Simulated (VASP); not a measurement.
# Fe (Im-3m) in VASP: a series of runs, part 2 of 2

VASP 6.6.1. The steps go on from the part before.

## (3) Single point, PBE

This run uses another cell than the first one, of 10.93 Å³/atom, 1.020 times its volume.

The input, INCAR:

```
PREC = Accurate
ENCUT = 520
EDIFF = 1E-6
ISMEAR = -1
SIGMA = 0.06122561905347299
LREAL = F
LASPH = T
NELM = 80
ALGO = Normal
ISIF = 2
LWAVE = F
LCHARG = F
GGA = PE
NBANDS = 10
```

The input, KPOINTS:

```
Automatic mesh
0
Gamma
  19 19 19
```

The input, POSCAR:

```
Fe
1.0
   -1.3979000176      1.3979000176      1.3979000176
    1.3979000176     -1.3979000176      1.3979000176
    1.3979000176      1.3979000176     -1.3979000176
Fe
1
Direct
    0.0000000000      0.0000000000      0.0000000000
```

Potentials or basis: VASP PAW PBE potentials, release 64 (Fe).

Command:

```bash
cat potpaw_PBE.64/Fe/POTCAR > POTCAR
mpirun -np 1 vasp_std > vasp.out
```

OUTCAR:

```text
PREC = Accurate
   ENCUT = 520
   EDIFF = 1E-6
   ISMEAR = -1
   LREAL = F
   LASPH = T
   NELM = 80
   ISIF = 2
   GGA = PE

 ion  position               nearest neighbor table
   1  0.000  0.000  0.000-

  LATTYP: Found a body centered cubic cell.
 ALAT       =     2.7958000352

  Lattice vectors:

 A1 = (  -1.3979000176,   1.3979000176,   1.3979000176)
 A2 = (   1.3979000176,  -1.3979000176,   1.3979000176)
 A3 = (   1.3979000176,   1.3979000176,  -1.3979000176)

Analysis of symmetry for initial positions (statically):
=====================================================================
 Subroutine PRICEL returns:
 Original cell was already a primitive cell.

 Routine SETGRP: Setting up the symmetry group for a
 body centered cubic supercell.

 Subroutine GETGRP returns: Found 48 space group operations
 (whereof 48 operations were pure point group operations)
 out of a pool of 48 trial point group operations.

The static configuration has the point symmetry O_h .

Analysis of symmetry for dynamics (positions and initial velocities):
=====================================================================
 Subroutine PRICEL returns:
 Original cell was already a primitive cell.

 Routine SETGRP: Setting up the symmetry group for a
 body centered cubic supercell.

 Subroutine GETGRP returns: Found 48 space group operations
 (whereof 48 operations were pure point group operations)
 out of a pool of 48 trial point group operations.

The dynamic configuration has the point symmetry O_h .

 Subroutine INISYM returns: Found 48 space group operations
 (whereof 48 operations are pure point group operations),
 and found     1 'primitive' translations

----------------------------------------------------------------------------------------

                                     Primitive cell

  volume of cell :      10.9267

  direct lattice vectors                    reciprocal lattice vectors
    -1.397900018  1.397900018  1.397900018     0.000000000  0.357679372  0.357679372
     1.397900018 -1.397900018  1.397900018     0.357679372  0.000000000  0.357679372
     1.397900018  1.397900018 -1.397900018     0.357679372  0.357679372  0.000000000

  length of vectors
     2.421233854  2.421233854  2.421233854     0.505835018  0.505835018  0.505835018

  position of ions in fractional coordinates (direct lattice)
     0.000000000  0.000000000  0.000000000

  ion indices of the primitive-cell ions
   primitive index   ion index
                 1           1

----------------------------------------------------------------------------------------

 KPOINTS: Automatic mesh

Automatic generation of k-mesh.
 Grid dimensions read from file:
 generate k-points for:   19   19   19

 Generating k-lattice:

  Cartesian coordinates                     Fractional coordinates (reciprocal lattice)
     0.000000000  0.018825230  0.018825230     0.052631579  0.000000000  0.000000000
     0.018825230  0.000000000  0.018825230     0.000000000  0.052631579  0.000000000
     0.018825230  0.018825230  0.000000000     0.000000000  0.000000000  0.052631579

  Length of vectors
     0.026622896  0.026622896  0.026622896

  Shift w.r.t. Gamma in fractional coordinates (k-lattice)
     0.000000000  0.000000000  0.000000000

 Subroutine IBZKPT returns following result:
 ===========================================

 Found    220 irreducible k-points:

 Following reciprocal coordinates:
            Coordinates               Weight
  0.000000  0.000000  0.000000      1.000000
  0.052632  0.000000  0.000000     12.000000
  0.105263  0.000000  0.000000     12.000000
  0.157895  0.000000  0.000000     12.000000
  0.210526  0.000000  0.000000     12.000000
  0.263158  0.000000  0.000000     12.000000
[... 16 lines left out ...]
  0.263158  0.105263  0.000000     48.000000
  0.315789  0.105263  0.000000     48.000000
 [... further k-points ...]
   k-points           NKPTS =    220   k-points in BZ     NKDIM =    220   number of bands    NBANDS=     10
   number of dos      NEDOS =    301   number of ions     NIONS =      1
   total plane-waves  NPLWV =   5832
   dimension x,y,z NGX =    18 NGY =   18 NGZ =   18
   dimension x,y,z NGXF=    36 NGYF=   36 NGZF=   36
   ions per type =               1
   NGX,Y,Z   is equivalent  to a cutoff of  12.36, 12.36, 12.36 a.u.
   NGXF,Y,Z  is equivalent  to a cutoff of  24.72, 24.72, 24.72 a.u.
 SYSTEM =  unknown system
   PREC   = accura    normal or accurate (medium, high low for compatibility)
   ISTART =      0    job   : 0-new  1-cont  2-samecut
   ICHARG =      2    charge: 1-file 2-atom 10-const
   ISPIN  =      1    spin polarized calculation?
   LNONCOLLINEAR =      F non collinear calculations
   LSORBIT =      F    spin-orbit coupling
   LASPH  =      T    aspherical Exc in radial PAW
   ENCUT  =  520.0 eV  38.22 Ry    6.18 a.u.   4.50  4.50  4.50*2*pi/ulx,y,z
   NELM   =     80;   NELMIN=  2; NELMDL= -5     # of ELM steps
   EDIFF  = 0.1E-05   stopping-criterion for ELM
   LREAL  =      F    real-space projection
   EDIFFG = 0.1E-04   stopping-criterion for IOM
   NSW    =      0    number of steps for IOM
   IBRION =     -1    ionic relax: 0-MD 1-quasi-New 2-CG
   NFREE  =      0    steps in history (QN), initial steepest desc. (CG)
   ISIF   =      2    stress and relaxation
   ISYM   =      2    0-nonsym 1-usesym 2-fastsym
   POTIM  = 0.5000    time-step for ionic-motion
   TEBEG  =    0.0;   TEEND  =   0.0 temperature during run
   PSTRESS=    0.0 pullay stress
   NELECT =       8.0000    total number of electrons
   NUPDOWN=      -1.0000    fix difference up-down
   EMIN   =  10.00;   EMAX   =-10.00  energy-range for DOS
   EFERMI =   0.00;   METHOD = LEGACY
   ISMEAR =    -1;   SIGMA  =   0.06  broadening in eV -4-tet -1-fermi 0-gaus
   EFERMI_NEDOS =   21; number of points for ismear=-14 and -15
   IALGO  =     38    algorithm
   IMIX   =      4    mixing-type and parameters
     AMIX     =   0.40;   BMIX     =  1.00
     AMIX_MAG =   1.60;   BMIX_MAG =  1.00
  volume/ion in A,a.u.               =      10.93        73.74
  Fermi-wavevector in a.u.,A,eV,Ry     =   1.475510  2.788309 29.621634  2.177129
  Thomas-Fermi vector in A             =   2.590150
   LORBIT       =      0    0 simple, 1 ext, 2 COOP (PROOUT), +10 PAW based schemes
   GGA     = PE    functional components
   LHFCALC =     F    Hartree Fock is set to
   AEXX    =    0.0000 exact exchange contribution
   IVDW    =     0    specifies the selected vdW correction
   LEPSILON=     F    determine dielectric tensor
   LRPA    =     F    only Hartree local field effects (RPA)
 non-spin polarized calculation
  energy-cutoff  :      520.00
  volume of cell :       10.93
 maximum number of plane-waves:       321
 NGX is ok and might be reduce to    18
   NGX =  9   NGY =  9   NGZ =  9

 number of electron       8.0000005 magnetization

 Free energy of the ion-electron system (eV)
  ---------------------------------------------------
  ext. energy  EPLUGINS =         0.00000000
  ---------------------------------------------------
  free energy    TOTEN  =        -7.76998523 eV

  energy without entropy =       -7.72629296  energy(sigma->0) =       -7.74813909

 E-fermi :   6.2870     XC(G=0): -13.3833

 val. band max:        6.2867295969   @ k =   0.3684   0.2632   0.0000
 cond. band min:       6.2882303024   @ k =   0.1579   0.1053   0.1053
 fundamental gap:      0.0015007055
 Fermi energy:         6.2870261634

 k-point     1 :       0.0000    0.0000    0.0000
  band No.  band energies     occupation
      1      -2.3647      2.00000
      2       4.5962      2.00000
      3       4.5962      2.00000
      4       4.5962      2.00000
      5       6.2426      1.34796
      6       6.2426      1.34794
      7      31.5342      0.00000
      8      31.5342      0.00000
      9      31.5342      0.00000
     10      37.0341      0.00000

 k-point     2 :       0.0526    0.0000    0.0000
  band No.  band energies     occupation
      1      -2.2458      2.00000
      2       4.5603      2.00000
      3       4.5924      2.00000
      4       4.6636      2.00000
      5       6.2046      1.58714
      6       6.2454      1.32751
      7      30.8174      0.00000
      8      31.3875      0.00000
      9      31.4795      0.00000
     10      36.6032      0.00000
[... 274 lines left out ...]
 k-point    24 :       0.3158    0.1053    0.0000
  band No.  band energies     occupation
      1       1.6621      2.00000
      2       3.5782      2.00000
      3       4.5849      2.00000
      4       6.0822      1.93192
      5       6.5428      0.03021
      6       7.5893      0.00000
      7      17.7340      0.00000
      8      23.8765      0.00000
      9      27.4241      0.00000
     10      31.8990      0.00000

 [... further k-points ...]
[... 5 lines left out ...]
  --------------------------------------------------------------------------------------
  -------------------------------------------------------------------------------------
  Total       -0.6831989     -0.6831989     -0.6831989     -0.0000000      0.0000000     -0.0000000
  in kB     -100.1773247   -100.1773247   -100.1773247     -0.0000000      0.0000000     -0.0000000
  external PRESSURE =    -100.1773247 kB  Pullay stress =       0.0000000 kB

 VOLUME and BASIS-vectors are now :
 -----------------------------------------------------------------------------
  energy-cutoff  :      520.00
  volume of cell :       10.93
      direct lattice vectors                 reciprocal lattice vectors
    -1.397900018  1.397900018  1.397900018     0.000000000  0.357679372  0.357679372
     1.397900018 -1.397900018  1.397900018     0.357679372  0.000000000  0.357679372
     1.397900018  1.397900018 -1.397900018     0.357679372  0.357679372  0.000000000

 POSITION                                       TOTAL-FORCE (eV/Angst)
 -----------------------------------------------------------------------------------
      0.00000      0.00000      0.00000         0.000000      0.000000     -0.000000
 -----------------------------------------------------------------------------------
    total drift:                                0.000000      0.000000      0.000000

  FREE ENERGIE OF THE ION-ELECTRON SYSTEM (eV)
  ---------------------------------------------------
  free  energy   TOTEN  =        -7.7699852312 eV

  energy  without entropy=       -7.7262929567  energy(sigma->0) =       -7.74813909
```

OSZICAR:

```text
N       E                     dE             d eps       ncg     rms          rms(c)
DAV:   1     0.165394968542E+02    0.16539E+02   -0.43565E+03  4704   0.105E+03
DAV:   2    -0.875086214277E+01   -0.25290E+02   -0.24100E+02  4458   0.131E+02
DAV:   3    -0.925725407629E+01   -0.50639E+00   -0.50193E+00  4900   0.235E+01
DAV:   4    -0.925935008056E+01   -0.20960E-02   -0.20956E-02  4770   0.138E+00
DAV:   5    -0.925936475942E+01   -0.14679E-04   -0.14678E-04  4732   0.113E-01    0.114E+01
DAV:   6    -0.789945678111E+01    0.13599E+01   -0.12565E+01  4764   0.545E+01    0.237E+00
DAV:   7    -0.778772439882E+01    0.11173E+00   -0.81251E-01  4816   0.132E+01    0.885E-01
DAV:   8    -0.777340510288E+01    0.14319E-01   -0.14940E-02  6624   0.125E+00    0.321E-01
DAV:   9    -0.776998153105E+01    0.34236E-02   -0.20500E-03  5192   0.331E-01    0.602E-02
DAV:  10    -0.776999172876E+01   -0.10198E-04   -0.72671E-06  4866   0.309E-02    0.329E-02
DAV:  11    -0.776998517886E+01    0.65499E-05   -0.46134E-07  2668   0.550E-03    0.135E-03
DAV:  12    -0.776998523116E+01   -0.52303E-07   -0.20376E-08  2280   0.208E-03
   1 F= -.77699852E+01 E0= -.77481391E+01  d E =-.436923E-01
```

stdout:

```text
POSCAR found type information on POSCAR Fe
 POSCAR found :  1 types and       1 ions
 scaLAPACK will be used
 LDA part: xc-table for (Slater+PW92), standard interpolation
 POSCAR, INCAR and KPOINTS ok, starting setup
 FFT: planning ... GRIDC
 FFT: planning ... GRID_SOFT
 FFT: planning ... GRID
 WAVECAR not read
 entering main loop
```

It took 21 s on 1 thread of Intel Xeon Platinum 8259CL at 2.50GHz (Skylake/Cascade Lake), shared host; peak memory 0.14 GiB.

What came out:

- Free energy: -7.7700 eV
- Pressure: -10.0 GPa
- Band gap on the k mesh: zero (band 4 reaches 7.21 eV, above the bottom of band 5 at 5.23 eV)

Caveat: the run has no spin polarisation.

## (4) Single point, PBE

This run uses another cell than the first one, of 11.14 Å³/atom, 1.039 times its volume.

The input, INCAR:

```
ALGO = Normal
EDIFF = 1E-6
ENCUT = 520
GGA = PE
ISIF = 2
ISMEAR = -1
LASPH = True
LCHARG = False
LREAL = False
LWAVE = False
NBANDS = 10
NELM = 80
PREC = Accurate
SIGMA = 0.06122561905347299
```

The input, KPOINTS:

```
k-points
0
Gamma
  19 19 19
```

The input, POSCAR:

```
Fe
1.0
   -1.4068040794      1.4068040794      1.4068040794
    1.4068040794     -1.4068040794      1.4068040794
    1.4068040794      1.4068040794     -1.4068040794
Fe
1
Direct
    0.0000000000      0.0000000000      0.0000000000
```

Command:

```bash
cat potpaw_PBE.64/Fe/POTCAR > POTCAR
mpirun -np 1 vasp_std > vasp.out
```

Wall time 18 s (1 thread of Intel Xeon Platinum 8259CL at 2.50GHz (Skylake/Cascade Lake), shared host); peak memory 0.14 GiB.

Results (log left out):

* Free energy: -7.7542 eV
* Pressure: -14.0 GPa
* Band gap on the k mesh: zero (band 4 reaches 6.98 eV, above the bottom of band 5 at 5.06 eV)

Levels at points of the mesh, in eV from the Fermi level:
| k point | band 2 | band 3 | band 4 | band 5 | band 6 | band 7 |
| --- | --- | --- | --- | --- | --- | --- |
| (0.00, 0.00, 0.00) | -1.64 | -1.64 | -1.64 | -0.04 | -0.04 | 25.06 |

Caveat: the run has no spin polarisation. Spin polarisation is off, so any magnetic state and its effect on volume and gap are missing.

## (5) The runs side by side

| cell | gap on the mesh (eV) | pressure (GPa) |
| --- | --- | --- |
| a = 2.406 Å, angles 109.5°, 1 atom | none | -5.6 |
| a = 2.421 Å, angles 109.5°, 1 atom | none | -10.0 |
| a = 2.437 Å, angles 109.5°, 1 atom | none | -14.0 |

Alike in all rows: task single point; level PBE; potentials or basis VASP PAW PBE potentials, release 64 (Fe); no spin polarisation; k mesh 19 × 19 × 19; cutoff (eV) 520; smearing fermi-dirac 0.0612256 eV.

Caveats: the run has no spin polarisation.

Absolute energies hang on the potentials; compare differences alone.
